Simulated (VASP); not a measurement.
# Ti6Si16Ge (a cell with a defect) in VASP: single point with PBE

Aim: the single point of Ti6Si16Ge (a cell with a defect) with PBE.

Everything below comes from runs of VASP 6.6.1. Logs are shortened: lines on timing, memory, paths and dates and some standing lists are left out, and cuts for length are marked.

## 1. The cell of the first run

The cell holds a defect, 23 atoms: a = 6.013 Å, b = 9.940 Å, c = 9.586 Å, α = 76.01°, β = 53.32°, γ = 50.67°.

## 2. Single point, PBE

Input file INCAR:

```
ALGO = Normal
EDIFF = 1E-6
ENCUT = 410
GGA = PE
GGA_COMPAT = F
ISIF = 2
ISMEAR = -1
LASPH = T
LCHARG = F
LREAL = F
LWAVE = F
NBANDS = 92
NELM = 120
PREC = Accurate
SIGMA = 0.5
```

Input file KPOINTS:

```
k-points
0
Gamma
  5 3 3
```

Input file POSCAR:

```
Ti6Si16Ge
1.0
    0.0000000000      4.1490619400      4.3519393600
    4.7998678200      0.0000000000      8.7038787200
    4.7998678200      8.2981238800      0.0000000000
Ge Si Ti
1 16 6
Direct
    0.1275785021      0.3112600925      0.3093230385
    0.8356910131      0.0971213426      0.4077479769
    0.1315421379      0.4343409087      0.0590272608
    0.0313684729      0.2140265700      0.0467860288
    0.5326843115      0.0037515663      0.1760288010
    0.8714585393      0.0754122734      0.9000637554
    0.2259770772      0.4083077875      0.5715237779
    0.1260651780      0.1877823718      0.5595194570
    0.4427756693      0.0339915280      0.6996172154
    0.7247560839      0.6183504671      0.4434239799
    0.1454841077      0.9262742789      0.0840883356
    0.1202792278      0.6862722111      0.0487151119
    0.4212774774      0.5248236001      0.2114520918
    0.8138462040      0.5881983006      0.9197951007
    0.1366403247      0.9358796067      0.5705206258
    0.1111163929      0.6960148907      0.5354475623
    0.3850842415      0.5469750769      0.7191316635
    0.4972140644      0.2470475074      0.7583445536
    0.7600359014      0.3752745128      0.8601834670
    0.4891536962      0.7583360234      0.2435569829
    0.7678034573      0.8637150350      0.3758809754
    0.5073732620      0.7451178422      0.7467063639
    0.7494873177      0.8769851796      0.8727613374
```

Potentials or basis: VASP PAW PBE potentials, release 64 (Ge_d, Si, Ti_sv).

Command:

```bash
> cat potpaw_PBE.64/Ge_d/POTCAR potpaw_PBE.64/Si/POTCAR potpaw_PBE.64/Ti_sv/POTCAR > POTCAR
> mpirun -np 1 vasp_std > vasp.out
```

OUTCAR:

```text
EDIFF = 1E-6
   ENCUT = 410
   GGA = PE
   ISIF = 2
   ISMEAR = -1
   LASPH = T
   LREAL = F
   NELM = 120
   PREC = Accurate

 ion  position               nearest neighbor table
   1  0.128  0.311  0.309-   5 2.38  10 2.38   3 2.41   8 2.41
   2  0.836  0.097  0.408-   7 2.56  15 2.60   9 2.63  21 2.71  11 2.76  20 2.77  18 2.84   5 2.88
                             8 3.08   4 3.10
   3  0.132  0.434  0.059-   1 2.41  12 2.44  14 2.47  18 2.54   4 2.66  20 2.69  19 2.72  17 2.94
                             6 3.04  13 3.08  10 3.12
   4  0.031  0.214  0.047-  11 2.47  13 2.56   3 2.66  18 2.66  19 2.69   9 2.80  23 2.90   6 3.01
                             2 3.10
   5  0.533  0.004  0.176-   1 2.38   6 2.48  20 2.51  12 2.55  23 2.63  21 2.66  11 2.79   2 2.88
                             8 3.11
   6  0.871  0.075  0.900-   5 2.48   9 2.52  19 2.59  23 2.61  11 2.67  22 2.70  18 2.74  15 2.78
                             8 2.95   4 3.01   3 3.04
   7  0.226  0.408  0.572-  16 2.47   2 2.56   8 2.66  19 2.66  18 2.69  14 2.81  22 2.90  17 3.01
                            13 3.10
   8  0.126  0.188  0.560-   1 2.41  15 2.44   9 2.48  19 2.54   7 2.66  21 2.69  18 2.72   6 2.95
                            17 3.05   2 3.08   5 3.11
   9  0.443  0.034  0.700-   8 2.48   6 2.52  18 2.57  22 2.60   2 2.63  23 2.71  21 2.72  16 2.79
                             4 2.80  19 2.84  15 3.02
  10  0.725  0.618  0.443-   1 2.38  17 2.48  21 2.50  15 2.55  22 2.63  20 2.66  16 2.80  13 2.88
[... 13 lines left out ...]
  17  0.385  0.547  0.719-  10 2.48  14 2.52  18 2.59  22 2.61  16 2.67  23 2.69  19 2.73  12 2.78
                             3 2.94   7 3.01   8 3.05
  18  0.497  0.247  0.758-   3 2.54   9 2.57  17 2.59  15 2.63   4 2.66   7 2.69   8 2.72   6 2.74
                            14 2.84   2 2.84
  19  0.760  0.375  0.860-   8 2.54  14 2.57   6 2.59  12 2.63   7 2.66   4 2.69   3 2.72  17 2.73
                             9 2.84  13 2.84
  20  0.489  0.758  0.244-   5 2.51  16 2.59  10 2.66  12 2.67   3 2.69  13 2.71  14 2.72  15 2.73
                            11 2.75   2 2.77
  21  0.768  0.864  0.376-  10 2.50  11 2.59   5 2.66  15 2.67   8 2.69   2 2.71   9 2.72  12 2.73
                            16 2.75  13 2.77
  22  0.507  0.745  0.747-   9 2.60  17 2.61  10 2.63  16 2.64  12 2.65   6 2.70  14 2.71  11 2.81
                             7 2.90  15 3.00
  23  0.749  0.877  0.873-  14 2.60   6 2.61   5 2.63  11 2.64  15 2.65  17 2.69   9 2.71  16 2.81
                             4 2.90  12 3.00

  LATTYP: Found a base centered monoclinic cell.
 ALAT       =    12.0256544396
 B/A-ratio  =     0.7982713696
 C/A-ratio  =     0.5000000000
 COS(beta)  =    -0.0477030719

  Lattice vectors:

 A1 = (   4.7998678200,   4.1490619400,  -4.3519393600)
 A2 = (  -4.7998678200,   4.1490619400,  -4.3519393600)
 A3 = (   0.0000000000,   4.1490619400,   4.3519393600)

Analysis of symmetry for initial positions (statically):
=====================================================================
 Subroutine PRICEL returns:
 Original cell was already a primitive cell.

 Routine SETGRP: Setting up the symmetry group for a
 base centered monoclinic supercell.

 Subroutine GETGRP returns: Found  1 space group operations
 (whereof  1 operations were pure point group operations)
 out of a pool of  4 trial point group operations.

The static configuration has the point symmetry C_1 .

Analysis of symmetry for dynamics (positions and initial velocities):
=====================================================================
 Subroutine PRICEL returns:
 Original cell was already a primitive cell.

 Routine SETGRP: Setting up the symmetry group for a
 base centered monoclinic supercell.

 Subroutine GETGRP returns: Found  1 space group operations
 (whereof  1 operations were pure point group operations)
 out of a pool of  4 trial point group operations.

The dynamic configuration has the point symmetry C_1 .

 Subroutine INISYM returns: Found  1 space group operations
 (whereof  1 operations are pure point group operations),
 and found     1 'primitive' translations

----------------------------------------------------------------------------------------

                                     Primitive cell

  volume of cell :     346.6746

[... 85 lines left out ...]
|           W WW W  AAAAAA  RRRRR   N  N N  II  N  N N  G  GGG   !            |
|           WW  WW  A    A  R   R   N   NN  II  N   NN  G    G                |
|           W    W  A    A  R    R  N    N  II  N    N   GGGG   !!!           |
|                                                                             |
|     Your reciprocal lattice and k-lattice belong to different lattice       |
|     classes:                                                                |
|                                                                             |
|        The reciprocal lattice is base-centered monoclinic,                  |
|        whereas your k-lattice is triclinic.                                 |
|                                                                             |
|     Results are often still useful ...                                      |
|                                                                             |
 -----------------------------------------------------------------------------

 WARNING: IBZKPT: internal override: KBLOWUP is changed to .FALSE.
      ... skipping the blow-up phase ...

 Subroutine IBZKPT returns following result:
 ===========================================

 Found     23 irreducible k-points:

 Following reciprocal coordinates:
            Coordinates               Weight
  0.000000  0.000000  0.000000      1.000000
  0.200000  0.000000  0.000000      2.000000
  0.400000 -0.000000 -0.000000      2.000000
  0.000000  0.333333  0.000000      2.000000
  0.200000  0.333333  0.000000      2.000000
  0.400000  0.333333  0.000000      2.000000
[... 15 lines left out ...]
 -0.400000 -0.333333  0.333333      2.000000
 -0.200000 -0.333333  0.333333      2.000000
   k-points           NKPTS =     23   k-points in BZ     NKDIM =     23   number of bands    NBANDS=     92
   number of dos      NEDOS =    301   number of ions     NIONS =     23
   total plane-waves  NPLWV = 179200
   dimension x,y,z NGX =    40 NGY =   70 NGZ =   64
   dimension x,y,z NGXF=    80 NGYF=  140 NGZF=  128
   ions per type =               1  16   6
   NGX,Y,Z   is equivalent  to a cutoff of  11.06, 11.71, 11.10 a.u.
   NGXF,Y,Z  is equivalent  to a cutoff of  22.12, 23.42, 22.20 a.u.
 SYSTEM =  unknown system
   PREC   = accura    normal or accurate (medium, high low for compatibility)
   ISTART =      0    job   : 0-new  1-cont  2-samecut
   ICHARG =      2    charge: 1-file 2-atom 10-const
   ISPIN  =      1    spin polarized calculation?
   LNONCOLLINEAR =      F non collinear calculations
   LSORBIT =      F    spin-orbit coupling
   LASPH  =      T    aspherical Exc in radial PAW
   ENCUT  =  410.0 eV  30.13 Ry    5.49 a.u.   9.93 16.41 15.83*2*pi/ulx,y,z
   NELM   =    120;   NELMIN=  2; NELMDL= -5     # of ELM steps
   EDIFF  = 0.1E-05   stopping-criterion for ELM
   LREAL  =      F    real-space projection
[... 7 lines left out ...]
   TEBEG  =    0.0;   TEEND  =   0.0 temperature during run
   PSTRESS=    0.0 pullay stress
   NELECT =     150.0000    total number of electrons
   NUPDOWN=      -1.0000    fix difference up-down
   EMIN   =  10.00;   EMAX   =-10.00  energy-range for DOS
   EFERMI =   0.00;   METHOD = LEGACY
   ISMEAR =    -1;   SIGMA  =   0.50  broadening in eV -4-tet -1-fermi 0-gaus
   EFERMI_NEDOS =   21; number of points for ismear=-14 and -15
   IALGO  =     38    algorithm
   IMIX   =      4    mixing-type and parameters
     AMIX     =   0.40;   BMIX     =  1.00
     AMIX_MAG =   1.60;   BMIX_MAG =  1.00
  volume/ion in A,a.u.               =      15.07       101.72
  Fermi-wavevector in a.u.,A,eV,Ry     =   1.238220  2.339897 20.860309  1.533189
  Thomas-Fermi vector in A             =   2.372755
   LORBIT       =      0    0 simple, 1 ext, 2 COOP (PROOUT), +10 PAW based schemes
   GGA     = PE    functional components
   LHFCALC =     F    Hartree Fock is set to
   AEXX    =    0.0000 exact exchange contribution
   IVDW    =     0    specifies the selected vdW correction
   LEPSILON=     F    determine dielectric tensor
   LRPA    =     F    only Hartree local field effects (RPA)
 non-spin polarized calculation
  energy-cutoff  :      410.00
  volume of cell :      346.67
 maximum number of plane-waves:      6551
   NGX = 19   NGY = 33   NGZ = 31

 number of electron     149.9999993 magnetization

 Free energy of the ion-electron system (eV)
  ---------------------------------------------------
  ext. energy  EPLUGINS =         0.00000000
  ---------------------------------------------------
  free energy    TOTEN  =      -148.08369269 eV

  energy without entropy =     -138.47238018  energy(sigma->0) =     -143.27803644

 E-fermi :   9.4286     XC(G=0): -11.3176

 val. band max:        9.4144607150   @ k =  -0.4000   0.0000   0.3333
 cond. band min:       9.4483371051   @ k =   0.2000  -0.3333   0.3333
 fundamental gap:      0.0338763901
 Fermi energy:         9.4286452184

 k-point     1 :       0.0000    0.0000    0.0000
  band No.  band energies     occupation
      1     -47.0749      2.00000
      2     -47.0637      2.00000
      3     -46.9839      2.00000
      4     -46.9812      2.00000
      5     -46.9702      2.00000
      6     -46.9674      2.00000
[... 2059 lines left out ...]
     86      11.2386      0.05217
     87      11.3978      0.03822
 [bands above 87 left out]

------------------------ aborting loop because EDIFF is reached ----------------------------------------

  FORCE on cell =-STRESS in cart. coord.  units (eV):
  Direction    XX          YY          ZZ          XY          YZ          ZX
  --------------------------------------------------------------------------------------
  -------------------------------------------------------------------------------------
  Total        6.3630927      7.2413477      0.7356779      0.1644867     -3.5419757      2.6121437
  in kB       29.4074125     33.4663200      3.3999795      0.7601849    -16.3694517     12.0721779
  external PRESSURE =      22.0912373 kB  Pullay stress =       0.0000000 kB

 VOLUME and BASIS-vectors are now :
 -----------------------------------------------------------------------------
  energy-cutoff  :      410.00
  volume of cell :      346.67
      direct lattice vectors                 reciprocal lattice vectors
     0.000000000  4.149061940  4.351939360    -0.208339070  0.120509167  0.114891307
     4.799867820  0.000000000  8.703878720     0.104169535 -0.060254584  0.057445653
     4.799867820  8.298123880  0.000000000     0.104169535  0.060254584 -0.057445653

 POSITION                                       TOTAL-FORCE (eV/Angst)
 -----------------------------------------------------------------------------------
      2.97872      3.09613      3.26438         0.008055      0.006814     -0.011045
      2.42331      6.85088      4.48221         0.012043      0.003218     -0.002756
      2.36810      1.03559      4.35291         0.006543      0.012168     -0.005441
      1.25187      0.51839      1.99938         0.004237      0.000437     -0.009078
      0.86292      3.67085      2.35086         0.004764      0.016921      0.019652
      4.68216     11.08458      4.44891         0.002335     -0.001220     -0.006348
[... 15 lines left out ...]
      7.16056      8.30139      8.69347         0.014094     -0.008738      0.002717
      8.39855     10.35195     10.89490        -0.009837     -0.005979      0.005274
 -----------------------------------------------------------------------------------
    total drift:                               -0.000195     -0.000571      0.000367

  FREE ENERGIE OF THE ION-ELECTRON SYSTEM (eV)
  ---------------------------------------------------
  free  energy   TOTEN  =      -148.0836926918 eV

  energy  without entropy=     -138.4723801809  energy(sigma->0) =     -143.27803644
```

It took 40 min on 1 thread of Intel Xeon Platinum 8488C (Sapphire Rapids), shared host; peak memory 0.65 GiB.

What came out:

```
Free energy            : -148.0837 eV
Pressure               : 2.2 GPa
Largest force          : 0.031 eV/Å
Band gap on the k mesh : zero (band 75 reaches 9.65 eV, above the bottom of band 76 at 8.96 eV)
```

Forces in eV/Å, atoms in the order of the input:
```
Ge   0.008  0.007 -0.011
Si   0.012  0.003 -0.003
Si   0.007  0.012 -0.005
Si   0.004  0.000 -0.009
Si   0.005  0.017  0.020
Si   0.002 -0.001 -0.006
Si  -0.007  0.009 -0.005
Si  -0.013 -0.011  0.013
Si  -0.003 -0.006  0.002
Si  -0.013 -0.016 -0.024
Si   0.007 -0.008  0.006
Si  -0.006  0.005 -0.005
Si  -0.004  0.003  0.002
Si  -0.002 -0.004  0.000
Si   0.006 -0.001  0.004
Si  -0.005  0.004  0.005
Si  -0.001 -0.001  0.008
Ti  -0.002  0.011  0.000
Ti   0.007  0.004 -0.007
Ti   0.002  0.005  0.002
Ti  -0.009 -0.017  0.006
Ti   0.014 -0.009  0.003
Ti  -0.010 -0.006  0.005
```

Stress tensor (GPa, compression positive):
```
 2.94  0.08  1.21
 0.08  3.35 -1.64
 1.21 -1.64  0.34
```
